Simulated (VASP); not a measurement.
A run of VASP 6.6.1:

Contents of INCAR:

```
PREC = Accurate
ENCUT = 500
EDIFF = 1E-6
ISMEAR = 0
SIGMA = 0.2
LREAL = False
LASPH = True
NELM = 120
ALGO = Normal
ISIF = 2
LWAVE = False
LCHARG = False
GGA = PE
NBANDS = 37
GGA_COMPAT = False
```

Contents of KPOINTS:

```
Automatic mesh
0
Gamma
  3 3 3
```

Contents of POSCAR:

```
ZnSe7
1.0
    7.2939211614     -0.0000000029      0.0000000000
   -3.6469605782      6.3167210204      0.0000000000
    0.0000000000      0.0000000000      3.7839753825
Zn Se
1 7
Direct
    0.0000000000      0.0000000000      0.0000000000
    0.9909879565      0.4954939782      0.0000000000
    0.5045060218      0.0090120435      0.0000000000
    0.5045060218      0.4954939782      0.0000000000
    0.1500020653      0.8499979347      0.5000000000
    0.1500020653      0.3000041307      0.5000000000
    0.6999958693      0.8499979347      0.5000000000
    0.6666666667      0.3333333333      0.5000000000
```

Potentials or basis: VASP PAW PBE potentials, release 64 (Zn, Se).

Command:

```console
$ cat potpaw_PBE.64/Zn/POTCAR potpaw_PBE.64/Se/POTCAR > POTCAR
$ mpirun -np 1 vasp_std > vasp.out
```

Hardware: 1 thread of Intel Xeon 8481C (shared host).

**Question.** How long does it take, and how much memory?

**Answer.** It took 43 s on 1 thread of Intel Xeon 8481C, on a shared host, peak memory 0.27 GiB. Counts: scf iterations 13, k points 6.
